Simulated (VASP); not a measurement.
# Ag (Fm-3m) in VASP: elastic constants with LDA

Aim: the elastic constants of Ag with LDA.

Program: VASP 6.6.1. These are calculated values, not measurements. Logs are shortened: lines on timing, memory, paths and dates and some standing lists are left out, and cuts for length are marked.

### 1 The cell of the first run

It takes space group Fm-3m (No. 225, cubic). The conventional cell has a = 3.965 Å, b = 3.965 Å, c = 3.965 Å, α = 90.00°, β = 90.00°, γ = 90.00°. Ag (site symmetry m-3m) has 12 Ag at 2.80 Å within 3.7 Å.

### 2 Elastic constants, LDA

Contents of INCAR:

```
SYSTEM = Ag
PREC     = Accurate       ! precision mode
ENCUT    = 600            ! plane-wave cutoff, eV
EDIFF    = 1E-8           ! SCF threshold, eV
ISMEAR   = -1             ! smearing method
SIGMA    = 0.05           ! smearing width, eV
LREAL    = .False.        ! projectors in reciprocal space
LASPH    = .True.         ! aspherical terms in the spheres
NELM     = 100            ! most SCF steps
ALGO     = Normal         ! electronic algorithm
ISIF     = 3              ! what is computed and relaxed
LWAVE    = .False.        ! write WAVECAR
LCHARG   = .False.        ! write CHGCAR
GGA      = CA             ! functional
NBANDS   = 12             ! bands
IBRION   = 6              ! ionic algorithm
NFREE    = 2            
POTIM    = 0.015          ! step
NSW      = 1              ! ionic steps
```

Contents of KPOINTS:

```
regular mesh
0
Gamma
  24 24 24
  0 0 0
```

Contents of POSCAR:

```
Ag
1.0
    0.0000000000      1.9826608341      1.9826608341
    1.9826608341      0.0000000000      1.9826608341
    1.9826608341      1.9826608341      0.0000000000
Ag
1
Direct
    0.0000000000      0.0000000000      0.0000000000
```

Potentials or basis: VASP PAW LDA potentials, release 64 (Ag).

Launch:

```sh
$ cat potpaw_LDA.64/Ag/POTCAR > POTCAR
$ mpirun -np 1 vasp_std > vasp.out
```

OUTCAR:

```text
SYSTEM = Ag
   PREC = Accurate
   ENCUT = 600
   EDIFF = 1E-8
   ISMEAR = -1
   LREAL = .False.
   LASPH = .True.
   NELM = 100
   ISIF = 3
   GGA = CA
   IBRION = 6
   NFREE = 2
   POTIM = 0.015
   NSW = 1

 ion  position               nearest neighbor table
   1  0.000  0.000  0.000-

  LATTYP: Found a face centered cubic cell.
 ALAT       =     3.9653216682

  Lattice vectors:

 A1 = (   0.0000000000,   1.9826608341,   1.9826608341)
 A2 = (   1.9826608341,   0.0000000000,   1.9826608341)
 A3 = (   1.9826608341,   1.9826608341,   0.0000000000)

Analysis of symmetry for initial positions (statically):
=====================================================================
 Subroutine PRICEL returns:
 Original cell was already a primitive cell.

 Routine SETGRP: Setting up the symmetry group for a
 face centered cubic supercell.

 Subroutine GETGRP returns: Found 48 space group operations
 (whereof 48 operations were pure point group operations)
 out of a pool of 48 trial point group operations.

The static configuration has the point symmetry O_h .

Analysis of symmetry for dynamics (positions and initial velocities):
=====================================================================
 Subroutine PRICEL returns:
 Original cell was already a primitive cell.

 Routine SETGRP: Setting up the symmetry group for a
 face centered cubic supercell.

 Subroutine GETGRP returns: Found 48 space group operations
 (whereof 48 operations were pure point group operations)
 out of a pool of 48 trial point group operations.

The dynamic configuration has the point symmetry O_h .

 Subroutine INISYM returns: Found 48 space group operations
 (whereof 48 operations are pure point group operations),
 and found     1 'primitive' translations

----------------------------------------------------------------------------------------

                                     Primitive cell

  volume of cell :      15.5875

[... 329 lines left out ...]
  band No.  band energies     occupation
      1       0.9617      2.00000
      2       4.3510      2.00000
      3       4.3510      2.00000
      4       4.3511      2.00000
      5       5.5856      2.00000
      6       5.5856      2.00000
      7      25.6518      0.00000
      8      29.6959      0.00000
      9      29.6959      0.00000
     10      29.6959      0.00000
     11      34.9510      0.00000
     12      36.5902      0.00000
[... 331 lines left out ...]
 k-point    24 :       0.4583    0.0417    0.0000
  band No.  band energies     occupation
      1       2.5317      2.00000
      2       4.3169      2.00000
      3       4.3787      2.00000
      4       6.2566      2.00000
      5       6.5050      2.00000
      6       8.4015      2.00000
      7      14.3493      0.00000
      8      25.0142      0.00000
      9      27.8679      0.00000
     10      28.1687      0.00000
     11      33.8073      0.00000
     12      33.8598      0.00000

 [... further k-points ...]
[... 5 lines left out ...]
  --------------------------------------------------------------------------------------
  -------------------------------------------------------------------------------------
  Total        0.4026986      0.4026986      0.4026986     -0.0000000     -0.0000000     -0.0000000
  in kB       41.3919056     41.3919056     41.3919056     -0.0000000     -0.0000000     -0.0000000
  external PRESSURE =      41.3919056 kB  Pullay stress =       0.0000000 kB
[... 16 lines left out ...]
  FREE ENERGIE OF THE ION-ELECTRON SYSTEM (eV)
  ---------------------------------------------------
  free  energy   TOTEN  =        -3.7787911718 eV

  energy  without entropy=       -3.7772748271  energy(sigma->0) =       -3.77803300

 INTERNAL STRAIN TENSORS FROM STRAINED CELLS
 ============================================

 INTERNAL STRAIN TENSOR FOR ION    1 for displacements in x,y,z  (eV/Angst):
          X           Y           Z          XY          YZ          ZX
  --------------------------------------------------------------------------------
  x     0.00000    -0.00000     0.00000     0.00000     0.00000    -0.00000
  y    -0.00000     0.00000    -0.00000    -0.00000    -0.00000    -0.00000
  z     0.00000     0.00000     0.00000     0.00000    -0.00000     0.00000

 INTERNAL STRAIN TENSORS FROM DISPLACED ATOMS
 ============================================

 INTERNAL STRAIN TENSOR FOR ION    1 for displacements in x,y,z  (eV/Angst):
          X           Y           Z          XY          YZ          ZX
  --------------------------------------------------------------------------------
  x     0.00000     0.00000     0.00000     0.00000     0.00000     0.00000
  y     0.00000     0.00000     0.00000     0.00000     0.00000     0.00000
  z     0.00000     0.00000     0.00000     0.00000     0.00000     0.00000

 Eigenvectors and eigenvalues of the dynamical matrix
 ----------------------------------------------------

   1 f/i=    0.000000 THz     0.000000 2PiTHz    0.000000 cm-1     0.000000 meV
             X         Y         Z           dx          dy          dz
      0.000000  0.000000  0.000000    -0.996436    0.084354    0.000000

   2 f/i=    0.000000 THz     0.000000 2PiTHz    0.000000 cm-1     0.000000 meV
             X         Y         Z           dx          dy          dz
      0.000000  0.000000  0.000000     0.000000    0.000000    1.000000

   3 f/i=    0.000000 THz     0.000000 2PiTHz    0.000000 cm-1     0.000000 meV
             X         Y         Z           dx          dy          dz
      0.000000  0.000000  0.000000    -0.084354   -0.996436    0.000000

--------------------------------------------------------------------------------------------------------

 ELASTIC MODULI CONTR FROM IONIC RELAXATION (kBar)
 Direction    XX          YY          ZZ          XY          YZ          ZX
 --------------------------------------------------------------------------------
 XX           0.0000      0.0000      0.0000      0.0000      0.0000      0.0000
 YY           0.0000      0.0000      0.0000      0.0000      0.0000      0.0000
 ZZ           0.0000      0.0000      0.0000      0.0000      0.0000      0.0000
 XY           0.0000      0.0000      0.0000      0.0000      0.0000      0.0000
 YZ           0.0000      0.0000      0.0000      0.0000      0.0000      0.0000
 ZX           0.0000      0.0000      0.0000      0.0000      0.0000      0.0000
 --------------------------------------------------------------------------------

 TOTAL ELASTIC MODULI (kBar)
 Direction    XX          YY          ZZ          XY          YZ          ZX
 --------------------------------------------------------------------------------
 XX        1949.0427   1399.9803   1399.9803     -0.0000      0.0000      0.0000
 YY        1399.9803   1949.0427   1399.9803     -0.0000     -0.0000      0.0000
 ZZ        1399.9803   1399.9803   1949.0427     -0.0000     -0.0000      0.0000
 XY          -0.0000     -0.0000     -0.0000    780.3125     -0.0000     -0.0000
 YZ           0.0000     -0.0000     -0.0000     -0.0000    780.3125      0.0000
 ZX           0.0000      0.0000      0.0000     -0.0000      0.0000    780.3125
 --------------------------------------------------------------------------------
```

OSZICAR:

```text
N       E                     dE             d eps       ncg     rms          rms(c)
DAV:   1     0.562313774763E+02    0.56231E+02   -0.60748E+03  9976   0.947E+02
DAV:   2    -0.318954589009E+01   -0.59421E+02   -0.56298E+02 11520   0.211E+02
[... 151 lines left out ...]
DAV:   2    -0.377910938574E+01   -0.21508E-02   -0.25895E-02 10000   0.156E+00    0.586E-02
DAV:   3    -0.377881327572E+01    0.29611E-03   -0.55857E-04 12252   0.172E-01    0.173E-02
DAV:   4    -0.377879163882E+01    0.21637E-04   -0.53146E-05 10880   0.496E-02    0.656E-03
DAV:   5    -0.377879105569E+01    0.58313E-06   -0.24367E-06 12228   0.140E-02    0.933E-04
DAV:   6    -0.377879115359E+01   -0.97902E-07   -0.29783E-08 10912   0.164E-03    0.248E-04
DAV:   7    -0.377879117103E+01   -0.17444E-07   -0.19085E-09  7224   0.404E-04    0.314E-05
DAV:   8    -0.377879117185E+01   -0.81286E-09   -0.58389E-11  5740   0.727E-05
  15 F= -.37787912E+01 E0= -.37780330E+01  d E =-.151634E-02
```

stdout:

```text
POSCAR found type information on POSCAR Ag
 POSCAR found :  1 types and       1 ions
 scaLAPACK will be used
 LDA part: xc-table for (Slater(with rela. corr.)+CA(PZ))
 , standard interpolation
 POSCAR, INCAR and KPOINTS ok, starting setup
 FFT: planning ... GRIDC
 FFT: planning ... GRID_SOFT
 FFT: planning ... GRID
 WAVECAR not read
 entering main loop
 Found     1 degrees of freedom:
 Adding 6 more for cell shape distortion
 Finite differences POTIM= 0.01500 DOF=   7
 bond charge predicted
 Finite differences progress:
 bond charge predicted
 Finite differences progress:
 bond charge predicted
 Finite differences progress:
 bond charge predicted
 Finite differences progress:
 bond charge predicted
 Finite differences progress:
 bond charge predicted
 Finite differences progress:
 bond charge predicted
 Finite differences progress:
 bond charge predicted
 Finite differences progress:
 bond charge predicted
 Finite differences progress:
 bond charge predicted
 Finite differences progress:
 bond charge predicted
 Finite differences progress:
 bond charge predicted
 Finite differences progress:
 bond charge predicted
 Finite differences progress:
 bond charge predicted
 Finite differences progress:
```

Run time: 18 min. Hardware: 1 thread of Intel Xeon 6975P-C (Granite Rapids), shared host; peak memory 1.4 GiB.

What came out:

```yaml
Elastic_constants_C11_C12_C44: 199, 144, 78 GPa
Voigt_bulk_modulus: 162 GPa
```

Elastic tensor in Voigt notation (GPa, in the Cartesian axes of the cell as first typed):
```
199 144 144   0   0   0
144 199 144   0   0   0
144 144 199   0   0   0
  0   0   0  78   0   0
  0   0   0   0  78   0
  0   0   0   0   0  78
```

Clamped-ion elastic tensor (GPa):
```
199 144 144   0   0   0
144 199 144   0   0   0
144 144 199   0   0   0
  0   0   0  78   0   0
  0   0   0   0  78   0
  0   0   0   0   0  78
```

Pressure term: the cell is under a pressure of 4.1 GPa, the mean of the first three numbers on the first "in kB" line of OUTCAR. That line isn't among those quoted here. VASP's IBRION = 6 tables leave the pressure out of the nine constants of the upper-left block (C11, C12, …, C33). This is a convention, and it matters only for a stressed cell: the moduli and the test of stability need the slopes of stress against strain, which include it. So 4.1 GPa was added to those nine, and the others, such as C44, are unchanged. That makes C11 199 GPa in place of 195, and the Voigt bulk modulus 162 GPa in place of 158. The table in the OUTCAR excerpt is as VASP printed it.

Caveat: the cell is under stress, which shifts elastic constants.
